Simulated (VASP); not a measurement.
# Ni (Fm-3m) in VASP: single point with r2SCAN

Aim: the single point of Ni with r2SCAN.

Program: VASP 6.6.1. These are calculated values, not measurements. Logs are shortened: lines on timing, memory, paths and dates and some standing lists are left out, and cuts for length are marked.

### Step 1. The cell of the first run

Symmetry: Fm-3m, No. 225, cubic system. The conventional cell has a = 3.524 Å, b = 3.524 Å, c = 3.524 Å, α = 90.00°, β = 90.00°, γ = 90.00°. Ni (site symmetry m-3m) has 12 Ni at 2.49 Å within 3.3 Å.

### Step 2. Single point, r2SCAN, collinear spin, ferromagnetic start

Input file POSCAR:

```
Ni
1.0
    0.0000000000      1.7619350000      1.7619350000
    1.7619350000      0.0000000000      1.7619350000
    1.7619350000      1.7619350000      0.0000000000
Ni
1
Direct
    0.0000000000      0.0000000000      0.0000000000
```

Input file INCAR.step1:

```
SYSTEM = Ni
ALGO = Normal
EDIFF = 1E-5
ENCUT = 660
GGA = PE
GGA_COMPAT = .False.
ISMEAR = -1
ISPIN = 2
LASPH = .True.
LCHARG = .False.
LMAXMIX = 4
LREAL = .False.
LWAVE = .True.
MAGMOM = 1
NBANDS = 15
NELM = 200
PREC = Accurate
SIGMA = 0.15
```

Input file INCAR.step2:

```
SYSTEM = Ni
ALGO = Normal
EDIFF = 1E-6
ENCUT = 660
GGA_COMPAT = .False.
ISIF = 2
ISMEAR = -1
ISPIN = 2
ISTART = 1
LASPH = .True.
LCHARG = .False.
LMAXMIX = 4
LMIXTAU = .True.
LORBIT = 11
LREAL = .False.
LWAVE = .False.
MAGMOM = 1
METAGGA = R2SCAN
NBANDS = 15
NELM = 200
PREC = Accurate
SIGMA = 0.15
```

Input file KPOINTS:

```
k-points
0
Gamma
  13 13 13
  0 0 0
```

Potentials or basis: VASP PAW PBE potentials, release 64 (Ni).

Started as:

```sh
> cat potpaw_PBE.64/Ni/POTCAR > POTCAR
> cp INCAR.step1 INCAR
> mpirun -np 1 vasp_std > vasp.out
> cp INCAR.step2 INCAR
> mpirun -np 1 vasp_std > vasp.out
```

OUTCAR:

```text
SYSTEM = Ni
   EDIFF = 1E-6
   ENCUT = 660
   ISIF = 2
   ISMEAR = -1
   ISPIN = 2
   ISTART = 1
   LASPH = .True.
   LORBIT = 11
   LREAL = .False.
   METAGGA = R2SCAN
   NELM = 200
   PREC = Accurate

 ion  position               nearest neighbor table
   1  0.000  0.000  0.000-

  LATTYP: Found a face centered cubic cell.
 ALAT       =     3.5238700000

  Lattice vectors:

 A1 = (   0.0000000000,   1.7619350000,   1.7619350000)
 A2 = (   1.7619350000,   0.0000000000,   1.7619350000)
 A3 = (   1.7619350000,   1.7619350000,   0.0000000000)

Analysis of symmetry for initial positions (statically):
=====================================================================
 Subroutine PRICEL returns:
 Original cell was already a primitive cell.

 Routine SETGRP: Setting up the symmetry group for a
 face centered cubic supercell.

 Subroutine GETGRP returns: Found 48 space group operations
 (whereof 48 operations were pure point group operations)
 out of a pool of 48 trial point group operations.

The static configuration has the point symmetry O_h .

Analysis of symmetry for dynamics (positions and initial velocities):
=====================================================================
 Subroutine PRICEL returns:
 Original cell was already a primitive cell.

 Routine SETGRP: Setting up the symmetry group for a
 face centered cubic supercell.

 Subroutine GETGRP returns: Found 48 space group operations
 (whereof 48 operations were pure point group operations)
 out of a pool of 48 trial point group operations.

The dynamic configuration has the point symmetry O_h .

Analysis of structural, dynamic, and magnetic symmetry:
=====================================================================
 Subroutine PRICEL returns:
 Original cell was already a primitive cell.

 Routine SETGRP: Setting up the symmetry group for a
 face centered cubic supercell.

 Subroutine GETGRP returns: Found 48 space group operations
 (whereof 48 operations were pure point group operations)
 out of a pool of 48 trial point group operations.

The overall configuration has the point symmetry O_h .

 Subroutine INISYM returns: Found 48 space group operations
 (whereof 48 operations are pure point group operations),
 and found     1 'primitive' translations

----------------------------------------------------------------------------------------

                                     Primitive cell

  volume of cell :      10.9396

  direct lattice vectors                    reciprocal lattice vectors
     0.000000000  1.761935000  1.761935000    -0.283778914  0.283778914  0.283778914
     1.761935000  0.000000000  1.761935000     0.283778914 -0.283778914  0.283778914
     1.761935000  1.761935000  0.000000000     0.283778914  0.283778914 -0.283778914

  length of vectors
     2.491752373  2.491752373  2.491752373     0.491519496  0.491519496  0.491519496

  position of ions in fractional coordinates (direct lattice)
     0.000000000  0.000000000  0.000000000

  ion indices of the primitive-cell ions
   primitive index   ion index
                 1           1

----------------------------------------------------------------------------------------

 KPOINTS: k-points

Automatic generation of k-mesh.
 Grid dimensions read from file:
 generate k-points for:   13   13   13

 Generating k-lattice:

  Cartesian coordinates                     Fractional coordinates (reciprocal lattice)
    -0.021829147  0.021829147  0.021829147     0.076923077  0.000000000  0.000000000
     0.021829147 -0.021829147  0.021829147     0.000000000  0.076923077  0.000000000
     0.021829147  0.021829147 -0.021829147     0.000000000  0.000000000  0.076923077

  Length of vectors
     0.037809192  0.037809192  0.037809192

  Shift w.r.t. Gamma in fractional coordinates (k-lattice)
     0.000000000  0.000000000  0.000000000

 Subroutine IBZKPT returns following result:
 ===========================================

 Found     84 irreducible k-points:

 Following reciprocal coordinates:
            Coordinates               Weight
  0.000000  0.000000  0.000000      1.000000
  0.076923  0.000000  0.000000      8.000000
  0.153846  0.000000  0.000000      8.000000
  0.230769  0.000000  0.000000      8.000000
  0.307692  0.000000  0.000000      8.000000
  0.384615  0.000000  0.000000      8.000000
[... 16 lines left out ...]
  0.384615  0.153846  0.000000     24.000000
  0.461538  0.153846  0.000000     24.000000
 [... further k-points ...]
   k-points           NKPTS =     84   k-points in BZ     NKDIM =     84   number of bands    NBANDS=     15
   number of dos      NEDOS =    301   number of ions     NIONS =      1
   total plane-waves  NPLWV =  13824
   dimension x,y,z NGX =    24 NGY =   24 NGZ =   24
   dimension x,y,z NGXF=    48 NGYF=   48 NGZF=   48
   ions per type =               1
   NGX,Y,Z   is equivalent  to a cutoff of  16.01, 16.01, 16.01 a.u.
   NGXF,Y,Z  is equivalent  to a cutoff of  32.02, 32.02, 32.02 a.u.
 SYSTEM =  Ni
   PREC   = accura    normal or accurate (medium, high low for compatibility)
   ISTART =      1    job   : 0-new  1-cont  2-samecut
   ICHARG =      0    charge: 1-file 2-atom 10-const
   ISPIN  =      2    spin polarized calculation?
   LNONCOLLINEAR =      F non collinear calculations
   LSORBIT =      F    spin-orbit coupling
   LASPH  =      T    aspherical Exc in radial PAW
   ENCUT  =  660.0 eV  48.51 Ry    6.96 a.u.   5.22  5.22  5.22*2*pi/ulx,y,z
   NELM   =    200;   NELMIN=  2; NELMDL=  0     # of ELM steps
   EDIFF  = 0.1E-05   stopping-criterion for ELM
   LREAL  =      F    real-space projection
   EDIFFG = 0.1E-04   stopping-criterion for IOM
   NSW    =      0    number of steps for IOM
   IBRION =     -1    ionic relax: 0-MD 1-quasi-New 2-CG
   NFREE  =      0    steps in history (QN), initial steepest desc. (CG)
   ISIF   =      2    stress and relaxation
   ISYM   =      2    0-nonsym 1-usesym 2-fastsym
   POTIM  = 0.5000    time-step for ionic-motion
   TEBEG  =    0.0;   TEEND  =   0.0 temperature during run
   PSTRESS=    0.0 pullay stress
   NELECT =      10.0000    total number of electrons
   NUPDOWN=      -1.0000    fix difference up-down
   EMIN   =  10.00;   EMAX   =-10.00  energy-range for DOS
   EFERMI =   0.00;   METHOD = LEGACY
   ISMEAR =    -1;   SIGMA  =   0.15  broadening in eV -4-tet -1-fermi 0-gaus
   EFERMI_NEDOS =   21; number of points for ismear=-14 and -15
   IALGO  =     38    algorithm
   IMIX   =      4    mixing-type and parameters
     AMIX     =   0.40;   BMIX     =  1.00
     AMIX_MAG =   1.60;   BMIX_MAG =  1.00
  volume/ion in A,a.u.               =      10.94        73.82
  Fermi-wavevector in a.u.,A,eV,Ry     =   1.588821  3.002436 34.345893  2.524352
  Thomas-Fermi vector in A             =   2.687765
   LORBIT       =     11    0 simple, 1 ext, 2 COOP (PROOUT), +10 PAW based schemes
   METAGGA = R2SCAN    functional components
   LHFCALC =     F    Hartree Fock is set to
   AEXX    =    0.0000 exact exchange contribution
   IVDW    =     0    specifies the selected vdW correction
   LEPSILON=     F    determine dielectric tensor
   LRPA    =     F    only Hartree local field effects (RPA)
 spin polarized calculation
  energy-cutoff  :      660.00
  volume of cell :       10.94
 maximum number of plane-waves:       440
 NGX is ok and might be reduce to    24

 number of electron      10.0000001 magnetization       0.7007909

 Free energy of the ion-electron system (eV)
  ---------------------------------------------------
  ext. energy  EPLUGINS =         0.00000000
  ---------------------------------------------------
  free energy    TOTEN  =       -11.98154002 eV

  energy without entropy =      -11.88660937  energy(sigma->0) =      -11.93407470

 E-fermi :   9.2131     XC(G=0): -14.3451

 val. band max:        9.2025358897   @ k =   0.4615   0.2308   0.0769
 cond. band min:       9.2149204322   @ k =  -0.4615   0.3077   0.1538
 fundamental gap:      0.0123845426
 Fermi energy:         9.2131320937

 spin component 1

 k-point     1 :       0.0000    0.0000    0.0000
  band No.  band energies     occupation
      1      -0.1245      1.00000
      2       6.3558      1.00000
      3       6.3558      1.00000
      4       6.3558      1.00000
      5       7.6082      0.99998
      6       7.6082      0.99998
      7      33.7262      0.00000
      8      37.8388      0.00000
      9      37.8388      0.00000
     10      37.8388      0.00000
     11      40.4523      0.00000
     12      40.4523      0.00000
     13      40.4523      0.00000
     14      43.9116      0.00000
     15      50.3230      0.00000

 k-point     2 :       0.0769    0.0000    0.0000
  band No.  band energies     occupation
      1       0.1139      1.00000
      2       6.2986      1.00000
      3       6.4064      1.00000
      4       6.4064      1.00000
      5       7.5875      0.99998
      6       7.5875      0.99998
      7      32.7367      0.00000
      8      35.5229      0.00000
      9      37.2260      0.00000
     10      37.2260      0.00000
     11      41.3353      0.00000
     12      41.3353      0.00000
     13      41.8604      0.00000
     14      45.9141      0.00000
     15      48.2767      0.00000
[... 365 lines left out ...]
      3       6.3944      1.00000
      4       6.8823      1.00000
      5       8.1460      0.99919
      6       8.5148      0.99058
      7      20.5104      0.00000
      8      29.8337      0.00000
      9      30.1463      0.00000
     10      32.9355      0.00000
     11      42.6613      0.00000
     12      43.4587      0.00000
     13      44.3847      0.00000
     14      48.6538      0.00000
     15      52.3102      0.00000

 k-point    24 :       0.4615    0.1538    0.0000
  band No.  band energies     occupation
      1       4.3837      1.00000
      2       6.0656      1.00000
      3       6.4327      1.00000
      4       6.8082      1.00000
      5       8.2390      0.99849
      6       9.8224      0.01692
      7      17.2189      0.00000
      8      28.5379      0.00000
      9      30.3568      0.00000
     10      32.5335      0.00000
     11      42.8023      0.00000
     12      43.0182      0.00000
     13      46.2100      0.00000
     14      48.8409      0.00000
     15      52.8575      0.00000

 [... further k-points ...]

 spin component 2

 k-point     1 :       0.0000    0.0000    0.0000
  band No.  band energies     occupation
      1      -0.3720      1.00000
      2       7.6203      0.99998
      3       7.6203      0.99998
      4       7.6203      0.99998
      5       8.3678      0.99644
      6       8.3679      0.99644
      7      33.4702      0.00000
      8      37.9483      0.00000
      9      37.9483      0.00000
     10      37.9483      0.00000
     11      40.7378      0.00000
     12      40.7378      0.00000
     13      40.7378      0.00000
     14      43.9658      0.00000
     15      50.8912      0.00000

 k-point     2 :       0.0769    0.0000    0.0000
  band No.  band energies     occupation
      1      -0.1316      1.00000
      2       7.5473      0.99998
      3       7.6730      0.99997
      4       7.6730      0.99997
      5       8.3470      0.99690
      6       8.3470      0.99690
      7      32.6263      0.00000
      8      35.5642      0.00000
      9      37.3819      0.00000
     10      37.3819      0.00000
     11      41.5685      0.00000
     12      41.5685      0.00000
     13      42.0184      0.00000
     14      46.0507      0.00000
     15      48.7408      0.00000
[... 365 lines left out ...]
      3       7.2908      1.00000
      4       7.8804      0.99986
      5       9.2532      0.43362
      6       9.4790      0.14524
      7      20.7791      0.00000
      8      29.8729      0.00000
      9      30.3328      0.00000
     10      33.1267      0.00000
     11      42.9302      0.00000
     12      43.5799      0.00000
     13      44.6153      0.00000
     14      49.2451      0.00000
     15      54.7266      0.00000

 k-point    24 :       0.4615    0.1538    0.0000
  band No.  band energies     occupation
      1       4.8882      1.00000
      2       6.6456      1.00000
      3       7.3811      1.00000
      4       7.7389      0.99995
      5       9.4221      0.19890
      6      10.5000      0.00019
      7      17.6071      0.00000
      8      28.6153      0.00000
      9      30.5389      0.00000
     10      32.6833      0.00000
     11      42.9390      0.00000
     12      43.2476      0.00000
     13      46.4455      0.00000
     14      49.6141      0.00000
     15      55.2355      0.00000

 [... further k-points ...]

------------------------ aborting loop because EDIFF is reached ----------------------------------------

  FORCE on cell =-STRESS in cart. coord.  units (eV):
  Direction    XX          YY          ZZ          XY          YZ          ZX
  --------------------------------------------------------------------------------------
  -------------------------------------------------------------------------------------
  Total       -0.4814940     -0.4814940     -0.4814940      0.0000000     -0.0000000     -0.0000000
  in kB      -70.5182912    -70.5182912    -70.5182912      0.0000000     -0.0000000     -0.0000000
  external PRESSURE =     -70.5182912 kB  Pullay stress =       0.0000000 kB

 VOLUME and BASIS-vectors are now :
 -----------------------------------------------------------------------------
  energy-cutoff  :      660.00
  volume of cell :       10.94
      direct lattice vectors                 reciprocal lattice vectors
     0.000000000  1.761935000  1.761935000    -0.283778914  0.283778914  0.283778914
     1.761935000  0.000000000  1.761935000     0.283778914 -0.283778914  0.283778914
     1.761935000  1.761935000  0.000000000     0.283778914  0.283778914 -0.283778914

 POSITION                                       TOTAL-FORCE (eV/Angst)
 -----------------------------------------------------------------------------------
      0.00000      0.00000      0.00000         0.000000      0.000000      0.000000
 -----------------------------------------------------------------------------------
    total drift:                               -0.000000      0.000000      0.000000

  FREE ENERGIE OF THE ION-ELECTRON SYSTEM (eV)
  ---------------------------------------------------
  free  energy   TOTEN  =       -11.9815400169 eV

  energy  without entropy=      -11.8866093749  energy(sigma->0) =      -11.93407470

 total charge

# of ion       s       p       d       tot
------------------------------------------
    1        0.510   0.512   8.313   9.335

 magnetization (x)

# of ion       s       p       d       tot
------------------------------------------
    1       -0.010  -0.041   0.775   0.724
```

It took 2.5 min on 1 thread of Intel Xeon 8481C, shared host; peak memory 0.18 GiB.

Results:

```
Free energy                                           : -11.9815 eV
Pressure                                              : -7.1 GPa
Net moment                                            : 0.70 μB per cell
Site moments                                          : Ni +0.72 μB
Valence electrons inside the program's atomic spheres : Ni 9.34
```

Caveat: the cell stands under tension; the PAW data sets were made with another functional, which shifts forces and pressure a little.
